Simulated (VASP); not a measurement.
# GaN (F-43m) in VASP: notebook, part 2 of 2

VASP 6.6.1. Earlier steps stand in the parts before.

### Step 4. Single point, LDA

Contents of INCAR:

```
SYSTEM = GaN
ALGO = Normal
EDIFF = 1E-6
ENCUT = 910
GGA_COMPAT = .False.
ISIF = 2
ISMEAR = 0
LASPH = .True.
LCHARG = .False.
LREAL = .False.
LWAVE = .False.
NBANDS = 16
NELM = 120
PREC = Accurate
SIGMA = 0.02
```

Contents of KPOINTS:

```
k-points
0
Gamma
  10 10 10
  0 0 0
```

Contents of POSCAR:

```
GaN
1.0
    0.0000000000      2.2277008358      2.2277008358
    2.2277008358      0.0000000000      2.2277008358
    2.2277008358      2.2277008358      0.0000000000
Ga N
1 1
Direct
    0.0000000000      0.0000000000      0.0000000000
    0.2500000000      0.2500000000      0.2500000000
```

Potentials or basis: VASP PAW LDA potentials, release 64 (Ga_d, N_h).

Launch:

```
cat potpaw_LDA.64/Ga_d/POTCAR potpaw_LDA.64/N_h/POTCAR > POTCAR
mpirun -np 1 vasp_std > vasp.out
```

OUTCAR:

```text
SYSTEM = GaN
   EDIFF = 1E-6
   ENCUT = 910
   ISIF = 2
   ISMEAR = 0
   LASPH = .True.
   LREAL = .False.
   NELM = 120
   PREC = Accurate

 ion  position               nearest neighbor table
   1  0.000  0.000  0.000-   2 1.93   2 1.93   2 1.93   2 1.93
   2  0.250  0.250  0.250-   1 1.93   1 1.93   1 1.93   1 1.93

  LATTYP: Found a face centered cubic cell.
 ALAT       =     4.4554016716

  Lattice vectors:

 A1 = (   0.0000000000,   2.2277008358,   2.2277008358)
 A2 = (   2.2277008358,   0.0000000000,   2.2277008358)
 A3 = (   2.2277008358,   2.2277008358,   0.0000000000)

[... 624 lines left out ...]
      5      -7.4309      2.00000
      6      -6.5058      2.00000
[... 8 lines left out ...]
     15      28.4412      0.00000
     16      28.4750      0.00000

 [... further k-points ...]
[... 5 lines left out ...]
  --------------------------------------------------------------------------------------
  -------------------------------------------------------------------------------------
  Total        0.1215072      0.1215072      0.1215072      0.0000000      0.0000000     -0.0000000
  in kB        8.8046450      8.8046450      8.8046450      0.0000000      0.0000000     -0.0000000
  external PRESSURE =       8.8046450 kB  Pullay stress =       0.0000000 kB

 VOLUME and BASIS-vectors are now :
 -----------------------------------------------------------------------------
  energy-cutoff  :      910.00
  volume of cell :       22.11
      direct lattice vectors                 reciprocal lattice vectors
     0.000000000  2.227700836  2.227700836    -0.224446655  0.224446655  0.224446655
     2.227700836  0.000000000  2.227700836     0.224446655 -0.224446655  0.224446655
     2.227700836  2.227700836  0.000000000     0.224446655  0.224446655 -0.224446655

 POSITION                                       TOTAL-FORCE (eV/Angst)
 -----------------------------------------------------------------------------------
      0.00000      0.00000      0.00000        -0.000000     -0.000000     -0.000000
      1.11385      1.11385      1.11385         0.000000      0.000000      0.000000
 -----------------------------------------------------------------------------------
    total drift:                                0.000000      0.000000      0.000000

  FREE ENERGIE OF THE ION-ELECTRON SYSTEM (eV)
  ---------------------------------------------------
  free  energy   TOTEN  =       -13.9462655394 eV

  energy  without entropy=      -13.9462655394  energy(sigma->0) =      -13.94626554
```

OSZICAR:

```text
N       E                     dE             d eps       ncg     rms          rms(c)
DAV:   1     0.118623875775E+03    0.11862E+03   -0.12446E+04  1624   0.279E+03
DAV:   2    -0.454180740554E+01   -0.12317E+03   -0.11289E+03  1816   0.454E+02
DAV:   3    -0.157953407841E+02   -0.11254E+02   -0.11136E+02  1648   0.965E+01
DAV:   4    -0.159956284689E+02   -0.20029E+00   -0.20020E+00  1952   0.133E+01
DAV:   5    -0.159982094557E+02   -0.25810E-02   -0.25810E-02  1760   0.139E+00    0.762E+00
DAV:   6    -0.140014040423E+02    0.19968E+01   -0.48409E+00  2248   0.409E+01    0.208E+00
DAV:   7    -0.139731210715E+02    0.28283E-01   -0.26542E-01  1640   0.595E+00    0.129E+00
DAV:   8    -0.139484864328E+02    0.24635E-01   -0.59626E-02  1864   0.270E+00    0.350E-01
DAV:   9    -0.139462519776E+02    0.22345E-02   -0.83619E-03  2264   0.211E+00    0.712E-02
DAV:  10    -0.139462737653E+02   -0.21788E-04   -0.84289E-04  2048   0.396E-01    0.208E-02
DAV:  11    -0.139462658237E+02    0.79415E-05   -0.66579E-05  2240   0.150E-01    0.563E-03
DAV:  12    -0.139462655394E+02    0.28431E-06   -0.69537E-06  1968   0.447E-02
   1 F= -.13946266E+02 E0= -.13946266E+02  d E =-.146294E-50
```

stdout:

```text
POSCAR found type information on POSCAR GaN
 POSCAR found :  2 types and       2 ions
 scaLAPACK will be used
 LDA part: xc-table for (Slater(with rela. corr.)+CA(PZ))
 , standard interpolation
 POSCAR, INCAR and KPOINTS ok, starting setup
 FFT: planning ... GRIDC
 FFT: planning ... GRID_SOFT
 FFT: planning ... GRID
 WAVECAR not read
 entering main loop
```

Run time: 20 s. Hardware: 1 thread of AMD EPYC 7R13 (Zen 3), shared host; peak memory 0.15 GiB.

Results:

- Free energy: -13.9463 eV
- Pressure: 0.9 GPa
- Band gap on the k mesh: 1.97 eV, direct

Levels at points of the mesh, in eV from the valence-band top:
| k point | band 5 | band 6 | band 7 | band 8 | band 9 | band 10 | band 11 | band 12 | band 13 | band 14 |
| --- | --- | --- | --- | --- | --- | --- | --- | --- | --- | --- |
| (0.00, 0.00, 0.00) | -13.24 | -13.24 | 0.00 | 0.00 | 0.00 | 1.97 | 10.33 | 10.33 | 10.33 | 17.77 |
| (0.50, 0.00, 0.00) | -13.18 | -11.86 | -7.35 | -1.02 | -1.02 | 4.78 | 8.77 | 10.38 | 10.38 | 15.69 |
| (0.50, 0.50, 0.00) | -13.15 | -11.38 | -6.35 | -2.86 | -2.86 | 3.26 | 6.69 | 11.75 | 14.12 | 14.12 |

Caveat: the cutoff is under 1.25 times the usual one of these potentials, so pressure, stress and relaxed cells hold a basis-set (Pulay) error.

### Step 5. Summary

```csv
task,potentials or basis,cell,cutoff (eV),second run,gap on the mesh (eV),pressure (GPa)
single point,"VASP PAW LDA potentials, release 64 (Ga_d, N)","a = 3.150 Å, angles 60.0°, 2 atoms",520,-,1.97,1.1
relaxation of cell and atoms,"VASP PAW LDA potentials, release 64 (Ga_d, N)","relaxed from a = 3.187 Å, angles 60.0°, 2 atoms",600,-,1.94,0.0
single point,"VASP PAW LDA potentials, release 64 (Ga_d, N_h)","a = 3.150 Å, angles 60.0°, 2 atoms",910,hard_potentials,1.97,0.9
```

Alike in all rows: level LDA; no spin polarisation; k mesh 10 × 10 × 10; smearing gaussian 0.02 eV.

Caveats: the cutoff is under 1.25 times the usual one of these potentials, so pressure, stress and relaxed cells hold a basis-set (Pulay) error (some runs).

Total energies depend on the potentials used, so only differences within one code and one set of settings carry meaning.
